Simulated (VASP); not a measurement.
# CaF2 (Pnma) in VASP: single point with LDA

Aim: the single point of CaF2 with LDA.

All numbers are computed with VASP 6.6.1; they aren't measurements. Logs are shortened: lines on timing, memory, paths and dates and some standing lists are left out, and cuts for length are marked.

### Step 1. The cell of the first run

It takes space group Pnma (No. 62, orthorhombic). The conventional cell has a = 5.939 Å, b = 3.622 Å, c = 7.047 Å, α = 90.00°, β = 90.00°, γ = 90.00°. Within 3.0 Å of Ca (site symmetry m) lie 9 F at 2.29 to 2.91 Å. Within 3.0 Å of F (site symmetry m) lie 5 Ca at 2.29 to 2.91 Å and 7 F at 2.73 to 2.83 Å. F (site symmetry m) has 4 Ca at 2.32 to 2.34 Å and 7 F at 2.71 to 2.82 Å within 3.1 Å.

### Step 2. Single point, LDA (volume scaled by 1.10, then relaxed in part)

The input, INCAR:

```
SYSTEM = CaF2
  PREC = Accurate
  ENCUT = 600
  EDIFF = 1E-6
  ISMEAR = 0
  SIGMA = 0.02
  LREAL = .False.
  LASPH = .True.
  NELM = 120
  ALGO = Normal
  ISIF = 2
  LWAVE = .False.
  LCHARG = .True.
  LELF = .True.
  LVHAR = .True.
  NBANDS = 60
  GGA_COMPAT = .False.
```

The input, KPOINTS:

```
Automatic mesh
0
Gamma
  4 6 4
  0 0 0
```

The input, POSCAR:

```
CaF2
1.0
    5.9393257461      0.0000000000      0.0000000000
    0.0000000000      3.6221321109      0.0000000000
    0.0000000000      0.0000000000      7.0472071513
Ca F
4 8
Direct
    0.2539409358      0.2500000000      0.9003636607
    0.7460590642      0.7500000000      0.0996363393
    0.7539409358      0.2500000000      0.5996363393
    0.2460590642      0.7500000000      0.4003636607
    0.4935861512      0.2500000000      0.1541642649
    0.5064138488      0.7500000000      0.8458357351
    0.9935861512      0.2500000000      0.3458357351
    0.0064138488      0.7500000000      0.6541642649
    0.6388516464      0.7500000000      0.4177699942
    0.3611483536      0.2500000000      0.5822300058
    0.1388516464      0.7500000000      0.0822300058
    0.8611483536      0.2500000000      0.9177699942
```

Potentials or basis: VASP PAW LDA potentials, release 64 (Ca_sv, F).

Started as:

```console
$ cat potpaw_LDA.64/Ca_sv/POTCAR potpaw_LDA.64/F/POTCAR > POTCAR
$ mpirun -np 1 vasp_std > vasp.out
```

OUTCAR:

```text
SYSTEM = CaF2
   PREC = Accurate
   ENCUT = 600
   EDIFF = 1E-6
   ISMEAR = 0
   LREAL = .False.
   LASPH = .True.
   NELM = 120
   ISIF = 2

 ion  position               nearest neighbor table
   1  0.254  0.250  0.900-   5 2.29  11 2.32  11 2.32  10 2.33  12 2.34   6 2.38   6 2.38
   2  0.746  0.750  0.100-   6 2.29  12 2.32  12 2.32   9 2.33  11 2.34   5 2.38   5 2.38
   3  0.754  0.250  0.600-   7 2.29   9 2.32   9 2.32  12 2.33  10 2.34   8 2.38   8 2.38
   4  0.246  0.750  0.400-   8 2.29  10 2.32  10 2.32  11 2.33   9 2.34   7 2.38   7 2.38
   5  0.494  0.250  0.154-   1 2.29   2 2.38   2 2.38
   6  0.506  0.750  0.846-   2 2.29   1 2.38   1 2.38
   7  0.994  0.250  0.346-   3 2.29   4 2.38   4 2.38
   8  0.006  0.750  0.654-   4 2.29   3 2.38   3 2.38
   9  0.639  0.750  0.418-   3 2.32   3 2.32   2 2.33   4 2.34
  10  0.361  0.250  0.582-   4 2.32   4 2.32   1 2.33   3 2.34
  11  0.139  0.750  0.082-   1 2.32   1 2.32   4 2.33   2 2.34
  12  0.861  0.250  0.918-   2 2.32   2 2.32   3 2.33   1 2.34

  LATTYP: Found a simple orthorhombic cell.
 ALAT       =     3.6221321109
 B/A-ratio  =     1.6397319491
 C/A-ratio  =     1.9455963879

  Lattice vectors:

 A1 = (   0.0000000000,  -3.6221321109,   0.0000000000)
 A2 = (   5.9393257461,   0.0000000000,   0.0000000000)
 A3 = (   0.0000000000,   0.0000000000,   7.0472071513)

Analysis of symmetry for initial positions (statically):
=====================================================================
 Subroutine PRICEL returns:
 Original cell was already a primitive cell.

 Routine SETGRP: Setting up the symmetry group for a
 simple orthorhombic supercell.

 Subroutine GETGRP returns: Found  8 space group operations
 (whereof  2 operations were pure point group operations)
 out of a pool of  8 trial point group operations.

The static configuration has the point symmetry S_2 .
 The point group associated with its full space group is D_2h.

Analysis of symmetry for dynamics (positions and initial velocities):
=====================================================================
 Subroutine PRICEL returns:
 Original cell was already a primitive cell.

 Routine SETGRP: Setting up the symmetry group for a
 simple orthorhombic supercell.

 Subroutine GETGRP returns: Found  8 space group operations
 (whereof  2 operations were pure point group operations)
 out of a pool of  8 trial point group operations.

The dynamic configuration has the point symmetry S_2 .
 The point group associated with its full space group is D_2h.

[... 125 lines left out ...]
   ISYM   =      2    0-nonsym 1-usesym 2-fastsym
   POTIM  = 0.5000    time-step for ionic-motion
   TEBEG  =    0.0;   TEEND  =   0.0 temperature during run
   PSTRESS=    0.0 pullay stress
   NELECT =      96.0000    total number of electrons
   NUPDOWN=      -1.0000    fix difference up-down
   EMIN   =  10.00;   EMAX   =-10.00  energy-range for DOS
   EFERMI =   0.00;   METHOD = LEGACY
   ISMEAR =     0;   SIGMA  =   0.02  broadening in eV -4-tet -1-fermi 0-gaus
   EFERMI_NEDOS =   21; number of points for ismear=-14 and -15
   IALGO  =     38    algorithm
   IMIX   =      4    mixing-type and parameters
     AMIX     =   0.40;   BMIX     =  1.00
     AMIX_MAG =   1.60;   BMIX_MAG =  1.00
  volume/ion in A,a.u.               =      12.63        85.26
  Fermi-wavevector in a.u.,A,eV,Ry     =   1.405807  2.656590 26.889109  1.976294
  Thomas-Fermi vector in A             =   2.528231
   LORBIT       =      0    0 simple, 1 ext, 2 COOP (PROOUT), +10 PAW based schemes
   GGA     = CA    functional components
   LHFCALC =     F    Hartree Fock is set to
   AEXX    =    0.0000 exact exchange contribution
   IVDW    =     0    specifies the selected vdW correction
   LEPSILON=     F    determine dielectric tensor
   LRPA    =     F    only Hartree local field effects (RPA)
 non-spin polarized calculation
 Gauss-broadening in eV      SIGMA  =   0.02
  energy-cutoff  :      600.00
  volume of cell :      151.61
 maximum number of plane-waves:      5084
 NGX is ok and might be reduce to    48
   NGX = 23   NGY = 15   NGZ = 29

 number of electron      95.9999993 magnetization

 Free energy of the ion-electron system (eV)
  ---------------------------------------------------
  ext. energy  EPLUGINS =         0.00000000
  ---------------------------------------------------
  free energy    TOTEN  =       -75.39963247 eV

  energy without entropy =      -75.39963247  energy(sigma->0) =      -75.39963247

 E-fermi :  -0.6633     XC(G=0): -10.8712

 val. band max:       -0.8690518380   @ k =   0.0000   0.0000   0.0000
 cond. band min:       6.4267148326   @ k =   0.0000   0.0000   0.0000
 fundamental gap:      7.2957666706
 Fermi energy:        -0.6633103813

 k-point     1 :       0.0000    0.0000    0.0000
  band No.  band energies     occupation
      1     -36.3812      2.00000
      2     -36.3443      2.00000
      3     -36.3290      2.00000
      4     -36.3278      2.00000
      5     -20.9514      2.00000
      6     -20.6392      2.00000
[... 1501 lines left out ...]
     59       9.0104      0.00000
     60       9.0108      0.00000

 [... further k-points ...]
[... 5 lines left out ...]
  --------------------------------------------------------------------------------------
  -------------------------------------------------------------------------------------
  Total       -5.9699603     -5.9417430     -5.9346898      0.0000000      0.0000000      0.0000000
  in kB      -63.0904404    -62.7922399    -62.7177023      0.0000000      0.0000000      0.0000000
  external PRESSURE =     -62.8667942 kB  Pullay stress =       0.0000000 kB

 VOLUME and BASIS-vectors are now :
 -----------------------------------------------------------------------------
  energy-cutoff  :      600.00
  volume of cell :      151.61
      direct lattice vectors                 reciprocal lattice vectors
     5.939325746  0.000000000  0.000000000     0.168369280  0.000000000  0.000000000
     0.000000000  3.622132111  0.000000000     0.000000000  0.276080488  0.000000000
     0.000000000  0.000000000  7.047207151     0.000000000  0.000000000  0.141900185

 POSITION                                       TOTAL-FORCE (eV/Angst)
 -----------------------------------------------------------------------------------
      1.50824      0.90553      6.34505        -0.019065      0.000000     -0.035760
      4.43109      2.71660      0.70216         0.019065     -0.000000      0.035760
      4.47790      0.90553      4.22576        -0.019065      0.000000      0.035760
      1.46142      2.71660      2.82145         0.019065     -0.000000     -0.035760
      2.93157      0.90553      1.08643         0.000457     -0.000000      0.038155
      3.00776      2.71660      5.96078        -0.000457     -0.000000     -0.038155
      5.90123      0.90553      2.43718         0.000457      0.000000     -0.038155
      0.03809      2.71660      4.61003        -0.000457      0.000000      0.038155
      3.79435      2.71660      2.94411         0.001192      0.000000     -0.001997
      2.14498      0.90553      4.10310        -0.001192      0.000000      0.001997
      0.82469      2.71660      0.57949         0.001192     -0.000000      0.001997
      5.11464      0.90553      6.46772        -0.001192      0.000000     -0.001997
 -----------------------------------------------------------------------------------
    total drift:                               -0.000000     -0.000000      0.000000

  FREE ENERGIE OF THE ION-ELECTRON SYSTEM (eV)
  ---------------------------------------------------
  free  energy   TOTEN  =       -75.3996324668 eV

  energy  without entropy=      -75.3996324668  energy(sigma->0) =      -75.39963247
```

stdout:

```text
POSCAR found type information on POSCAR CaF
 POSCAR found :  2 types and      12 ions
 scaLAPACK will be used
 LDA part: xc-table for (Slater(with rela. corr.)+CA(PZ))
 , standard interpolation
 POSCAR, INCAR and KPOINTS ok, starting setup
 FFT: planning ... GRIDC
 FFT: planning ... GRID_SOFT
 FFT: planning ... GRID
 WAVECAR not read
 entering main loop
```

Wall time 11 min (1 thread of AMD EPYC 7R13, shared host); peak memory 0.37 GiB.

What came out:

| Item | Value |
| --- | --- |
| Free energy | -75.3996 eV |
| Pressure | -6.3 GPa |
| Largest force | 0.041 eV/Å |
| Band gap on the k mesh | 7.30 eV, direct |

Forces on the atoms (eV/Å):
```
Ca  -0.019  0.000 -0.036
Ca   0.019  0.000  0.036
Ca  -0.019  0.000  0.036
Ca   0.019  0.000 -0.036
F    0.000  0.000  0.038
F    0.000  0.000 -0.038
F    0.000  0.000 -0.038
F    0.000  0.000  0.038
F    0.001  0.000 -0.002
F   -0.001  0.000  0.002
F    0.001  0.000  0.002
F   -0.001  0.000 -0.002
```

 A k mesh can miss the band edges.
